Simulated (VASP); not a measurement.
# Ti (Fm-3m) in VASP: settings compared

Ti is run at these levels: BLYP+D3(BJ), LDA, r2SCAN+D4; tasks: relaxation of cell and atoms.

Program: VASP 6.6.1. These are calculated values, not measurements. Logs are shortened: lines on timing, memory, paths and dates and some standing lists are left out, and cuts for length are marked.

## (1) The cell of the first run

The structure is cubic, space group Fm-3m (No. 225). The conventional cell has a = 4.060 Å, b = 4.060 Å, c = 4.060 Å, α = 90.00°, β = 90.00°, γ = 90.00°. Ti (site symmetry m-3m) has 12 Ti at 2.87 Å within 3.8 Å.

This isn't the form of Ti at room conditions, which is hcp.

## (2) Relaxation of cell and atoms, BLYP+D3(BJ)

INCAR

```
SYSTEM = Ti
PREC = Accurate
ENCUT = 500
EDIFF = 1E-7
ISMEAR = -1
SIGMA = 0.05
LREAL = .FALSE.
LASPH = .TRUE.
NELM = 120
ALGO = Normal
ISIF = 3
LWAVE = .FALSE.
LCHARG = .FALSE.
GGA = B5
ALDAX = 1.0
AGGAX = 1.0
AGGAC = 1.0
ALDAC = 0.0
IVDW = 12
IBRION = 2
NSW = 60
EDIFFG = -0.03
VDW_S6 = 1.0
VDW_S8 = 2.6996
VDW_A1 = 0.4298
VDW_A2 = 4.2359
GGA_COMPAT = .FALSE.
NELMIN = 4
```

KPOINTS

```
Automatic mesh
0
G
  15 15 15
  0 0 0
```

POSCAR

```
Ti
1.0
    0.0000000000      2.0300000000      2.0300000000
    2.0300000000      0.0000000000      2.0300000000
    2.0300000000      2.0300000000      0.0000000000
Ti
1
Direct
    0.0000000000      0.0000000000      0.0000000000
```

Potentials or basis: VASP PAW PBE potentials, release 64 (Ti_sv).

Started as:

```console
> cat potpaw_PBE.64/Ti_sv/POTCAR > POTCAR
> mpirun -np 1 vasp_std > vasp.out
```

OUTCAR:

```text
SYSTEM = Ti
   PREC = Accurate
   ENCUT = 500
   EDIFF = 1E-7
   ISMEAR = -1
   LREAL = .FALSE.
   LASPH = .TRUE.
   NELM = 120
   ISIF = 3
   GGA = B5
   IVDW = 12
   IBRION = 2
   NSW = 60
   EDIFFG = -0.03
   NELMIN = 4
 IVDW          = 12

 ion  position               nearest neighbor table
   1  0.000  0.000  0.000-

  LATTYP: Found a face centered cubic cell.
 ALAT       =     4.0600000000

  Lattice vectors:

 A1 = (   0.0000000000,   2.0300000000,   2.0300000000)
 A2 = (   2.0300000000,   0.0000000000,   2.0300000000)
 A3 = (   2.0300000000,   2.0300000000,   0.0000000000)

Analysis of symmetry for initial positions (statically):
=====================================================================
 Subroutine PRICEL returns:
 Original cell was already a primitive cell.

 Routine SETGRP: Setting up the symmetry group for a
 face centered cubic supercell.

 Subroutine GETGRP returns: Found 48 space group operations
 (whereof 48 operations were pure point group operations)
 out of a pool of 48 trial point group operations.

The static configuration has the point symmetry O_h .

Analysis of symmetry for dynamics (positions and initial velocities):
=====================================================================
 Subroutine PRICEL returns:
 Original cell was already a primitive cell.

 Routine SETGRP: Setting up the symmetry group for a
 face centered cubic supercell.

 Subroutine GETGRP returns: Found 48 space group operations
 (whereof 48 operations were pure point group operations)
 out of a pool of 48 trial point group operations.

The dynamic configuration has the point symmetry O_h .

 Subroutine INISYM returns: Found 48 space group operations
 (whereof 48 operations are pure point group operations),
 and found     1 'primitive' translations

----------------------------------------------------------------------------------------

                                     Primitive cell

  volume of cell :      16.7309

  direct lattice vectors                    reciprocal lattice vectors
     0.000000000  2.030000000  2.030000000    -0.246305419  0.246305419  0.246305419
     2.030000000  0.000000000  2.030000000     0.246305419 -0.246305419  0.246305419
     2.030000000  2.030000000  0.000000000     0.246305419  0.246305419 -0.246305419

  length of vectors
     2.870853532  2.870853532  2.870853532     0.426613499  0.426613499  0.426613499

  position of ions in fractional coordinates (direct lattice)
     0.000000000  0.000000000  0.000000000

  ion indices of the primitive-cell ions
   primitive index   ion index
                 1           1

----------------------------------------------------------------------------------------

 KPOINTS: Automatic mesh

Automatic generation of k-mesh.
 Grid dimensions read from file:
 generate k-points for:   15   15   15

 Generating k-lattice:

  Cartesian coordinates                     Fractional coordinates (reciprocal lattice)
    -0.016420361  0.016420361  0.016420361     0.066666667  0.000000000  0.000000000
     0.016420361 -0.016420361  0.016420361     0.000000000  0.066666667  0.000000000
     0.016420361  0.016420361 -0.016420361     0.000000000  0.000000000  0.066666667

  Length of vectors
     0.028440900  0.028440900  0.028440900

  Shift w.r.t. Gamma in fractional coordinates (k-lattice)
     0.000000000  0.000000000  0.000000000

 Subroutine IBZKPT returns following result:
 ===========================================

 Found    120 irreducible k-points:

 Following reciprocal coordinates:
            Coordinates               Weight
  0.000000  0.000000  0.000000      1.000000
  0.066667  0.000000  0.000000      8.000000
  0.133333  0.000000  0.000000      8.000000
  0.200000  0.000000  0.000000      8.000000
  0.266667  0.000000  0.000000      8.000000
  0.333333  0.000000  0.000000      8.000000
[... 16 lines left out ...]
  0.133333  0.133333  0.000000      6.000000
  0.200000  0.133333  0.000000     24.000000
 [... further k-points ...]
   k-points           NKPTS =    120   k-points in BZ     NKDIM =    120   number of bands    NBANDS=     10
   number of dos      NEDOS =    301   number of ions     NIONS =      1
   total plane-waves  NPLWV =  13824
   dimension x,y,z NGX =    24 NGY =   24 NGZ =   24
   dimension x,y,z NGXF=    48 NGYF=   48 NGZF=   48
   ions per type =               1
   NGX,Y,Z   is equivalent  to a cutoff of  13.90, 13.90, 13.90 a.u.
   NGXF,Y,Z  is equivalent  to a cutoff of  27.80, 27.80, 27.80 a.u.
 SYSTEM =  Ti
   PREC   = accura    normal or accurate (medium, high low for compatibility)
   ISTART =      0    job   : 0-new  1-cont  2-samecut
   ICHARG =      2    charge: 1-file 2-atom 10-const
   ISPIN  =      1    spin polarized calculation?
   LNONCOLLINEAR =      F non collinear calculations
   LSORBIT =      F    spin-orbit coupling
   LASPH  =      T    aspherical Exc in radial PAW
   ENCUT  =  500.0 eV  36.75 Ry    6.06 a.u.   5.23  5.23  5.23*2*pi/ulx,y,z
   NELM   =    120;   NELMIN=  4; NELMDL= -5     # of ELM steps
   EDIFF  = 0.1E-06   stopping-criterion for ELM
   LREAL  =      F    real-space projection
   EDIFFG = -.3E-01   stopping-criterion for IOM
   NSW    =     60    number of steps for IOM
   IBRION =      2    ionic relax: 0-MD 1-quasi-New 2-CG
   NFREE  =      1    steps in history (QN), initial steepest desc. (CG)
   ISIF   =      3    stress and relaxation
   ISYM   =      2    0-nonsym 1-usesym 2-fastsym
   POTIM  = 0.5000    time-step for ionic-motion
   TEBEG  =    0.0;   TEEND  =   0.0 temperature during run
   PSTRESS=    0.0 pullay stress
   NELECT =      12.0000    total number of electrons
   NUPDOWN=      -1.0000    fix difference up-down
   EMIN   =  10.00;   EMAX   =-10.00  energy-range for DOS
   EFERMI =   0.00;   METHOD = LEGACY
   ISMEAR =    -1;   SIGMA  =   0.05  broadening in eV -4-tet -1-fermi 0-gaus
   EFERMI_NEDOS =   21; number of points for ismear=-14 and -15
   IALGO  =     38    algorithm
   IMIX   =      4    mixing-type and parameters
     AMIX     =   0.40;   BMIX     =  1.00
     AMIX_MAG =   1.60;   BMIX_MAG =  1.00
  volume/ion in A,a.u.               =      16.73       112.91
  Fermi-wavevector in a.u.,A,eV,Ry     =   1.465421  2.769245 29.217967  2.147460
  Thomas-Fermi vector in A             =   2.581280
   LORBIT       =      0    0 simple, 1 ext, 2 COOP (PROOUT), +10 PAW based schemes
   GGA     = B5    functional components
   LHFCALC =     F    Hartree Fock is set to
   AEXX    =    0.0000 exact exchange contribution
   IVDW    =    12    specifies the selected vdW correction
   LEPSILON=     F    determine dielectric tensor
   LRPA    =     F    only Hartree local field effects (RPA)
 conjugate gradient relaxation of ions
 non-spin polarized calculation
  energy-cutoff  :      500.00
  volume of cell :       16.73
 maximum number of plane-waves:       440
 NGX is ok and might be reduce to    24

--------------------------------------- Ionic step        1  -------------------------------------------

 number of electron      12.0000002 magnetization

 Free energy of the ion-electron system (eV)
  ---------------------------------------------------
  ext. energy  EPLUGINS =         0.00000000
  ---------------------------------------------------
  free energy    TOTEN  =        -6.69850412 eV

  energy without entropy =       -6.68380600  energy(sigma->0) =       -6.69115506

------------------------ aborting loop because EDIFF is reached ----------------------------------------

 Edisp (eV)   -1.48020

 E8    (eV) :    -1.1302

  FORCE on cell =-STRESS in cart. coord.  units (eV):
  Direction    XX          YY          ZZ          XY          YZ          ZX
  --------------------------------------------------------------------------------------
  -------------------------------------------------------------------------------------
  Total      -0.85146    -0.85146    -0.85146    -0.00000    -0.00000     0.00000
  in kB     -81.53722   -81.53722   -81.53722    -0.00000    -0.00000     0.00000
  external pressure =      -81.54 kB  Pullay stress =        0.00 kB
[... 20 lines left out ...]
  energy  without entropy=       -8.1640081507  energy(sigma->0) =       -8.17135721

--------------------------------------- Ionic step        2  -------------------------------------------

 number of electron      12.0000002 magnetization

 E-fermi :  10.5670     XC(G=0): -11.7323

 val. band max:       10.5578301009   @ k =  -0.2000   0.0667   0.0000
 cond. band min:      10.5864637063   @ k =  -0.2000   0.2667   0.0667
 fundamental gap:      0.0286336054
 Fermi energy:        10.5670257487

 k-point     1 :       0.0000    0.0000    0.0000
  band No.  band energies     occupation
      1     -45.7277      2.00000
      2     -21.5015      2.00000
      3     -21.5015      2.00000
      4     -21.5015      2.00000
      5       4.3431      2.00000
      6      11.4264      0.00000
      7      11.4264      0.00000
      8      11.4264      0.00000
      9      13.4445      0.00000
     10      13.4445      0.00000
[... 335 lines left out ...]
  energy  without entropy=       -8.1839622754  energy(sigma->0) =       -8.19029019

--------------------------------------- Ionic step        3  -------------------------------------------

 number of electron      11.9999998 magnetization

 Free energy of the ion-electron system (eV)
  ---------------------------------------------------
  ext. energy  EPLUGINS =         0.00000000
  ---------------------------------------------------
  free energy    TOTEN  =        -6.60867625 eV

  energy without entropy =       -6.59520390  energy(sigma->0) =       -6.60194007

 E-fermi :   9.9637     XC(G=0): -11.4912

 val. band max:        9.9620059577   @ k =   0.4667   0.1333   0.0667
 cond. band min:       9.9804210090   @ k =  -0.2000   0.0667   0.0000
 fundamental gap:      0.0184150512
 Fermi energy:         9.9636562837

 k-point     1 :       0.0000    0.0000    0.0000
  band No.  band energies     occupation
      1     -46.3826      2.00000
      2     -22.2486      2.00000
      3     -22.2486      2.00000
      4     -22.2486      2.00000
      5       3.8239      2.00000
      6      10.8069      0.00000
      7      10.8069      0.00000
      8      10.8069      0.00000
      9      12.6966      0.00000
     10      12.6966      0.00000
[... 331 lines left out ...]
  FREE ENERGIE OF THE ION-ELECTRON SYSTEM (eV)
  ---------------------------------------------------
  free  energy   TOTEN  =        -8.2115669171 eV

  energy  without entropy=       -8.1980945584  energy(sigma->0) =       -8.20483074

 reached required accuracy - stopping structural energy minimisation
```

It took 1.8 min on 1 thread of Intel Xeon 8259CL, shared host; peak memory 0.17 GiB.

What came out:

- Free energy: -8.2116 eV
- Relaxed volume: 15.51 Å³/atom
- Relaxed cell: a = 2.799 Å, b = 2.799 Å, c = 2.799 Å, α = 60.00°, β = 60.00°, γ = 60.00°
- Space group after relaxing (to 0.1 Å): Fm-3m (No. 225)
- Energy gained by relaxing: 32.9 meV/atom
- Ionic steps: 3
- Pressure after relaxing: -0.1 GPa
- Band gap on the k mesh: zero (bands 6 and 7 overlap by 1.21 eV)
- Dispersion energy per atom: -1.603 eV

The path:
| step | energy change (eV) | largest force (eV/Å) | pressure (GPa) | volume (Å³) |
| --- | --- | --- | --- | --- |
| 1 | 0.0000 | 0.0000 | -8.15 | 16.73 |
| 2 | -0.0179 | 0.0000 | 6.55 | 14.75 |
| 3 | -0.0329 | 0.0000 | -0.07 | 15.51 |

Final structure:
```cif
data_structure
_symmetry_space_group_name_H-M 'P 1'
_symmetry_Int_Tables_number 1
_cell_length_a 2.7994
_cell_length_b 2.7994
_cell_length_c 2.7994
_cell_angle_alpha 60.000
_cell_angle_beta 60.000
_cell_angle_gamma 60.000
_cell_volume 15.51
loop_
_atom_site_label
_atom_site_type_symbol
_atom_site_fract_x
_atom_site_fract_y
_atom_site_fract_z
_atom_site_occupancy
Ti1 Ti 0.00000 0.00000 0.00000 1
```

Caveat: the dispersion term is far too large for a dense solid, which distorts pressure and volume; the PAW data sets were made with another functional, which shifts forces and pressure a little.

(Continued in part 2 of 2.)

The gap in the log of VASP goes by the Fermi energy; the results here count the filled bands.